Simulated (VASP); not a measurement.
Set up this calculation in VASP 6.6.1, as the native input.

- Task: single point
- Functional: PBE
- Potentials or basis: VASP PAW PBE potentials, release 64 (Y_sv, N)
- Cutoff: 600 eV
- k mesh: 6 × 6 × 6
- Occupations: gaussian, width 0.01 eV
- Spin: no spin polarisation
- Dipole correction: no
- Further INCAR settings: ALGO = Normal; EDIFF = 1e-06; NBANDS = 15

The structure of YN lies in POSCAR:

```
YN
1.0
    0.0000000000      2.6337218759      2.6337218759
    2.6337218759      0.0000000000      2.6337218759
    2.6337218759      2.6337218759      0.0000000000
Y N
1 1
Direct
    0.0000000000      0.0000000000      0.0000000000
    0.2500000000      0.2500000000      0.2500000000
```

The input as run:

INCAR

```
ALGO = Normal ; EDIFF = 1E-6
ENCUT = 600 ; GGA = PE
GGA_COMPAT = F ; ISIF = 2
ISMEAR = 0 ; LASPH = T
LCHARG = F ; LREAL = F
LWAVE = F ; NBANDS = 15
NELM = 120 ; PREC = Accurate
SIGMA = 0.01
```

KPOINTS

```
k-points
0
Gamma
  6 6 6
```

Potentials or basis: VASP PAW PBE potentials, release 64 (Y_sv, N).

Run with:

```sh
$ cat potpaw_PBE.64/Y_sv/POTCAR potpaw_PBE.64/N/POTCAR > POTCAR
$ mpirun -np 1 vasp_std > vasp.out
```

Results of the run:

```json
{
 "Pressure": "0.5 GPa",
 "Band gap on the k mesh": "2.07 eV (least direct gap 2.24 eV)"
}
```

It took 13 s on 1 thread of Intel(R) Xeon(R) Platinum 8259CL CPU @ 2.50GHz (Skylake/Cascade Lake) (shared host), peak memory 0.18 GiB.
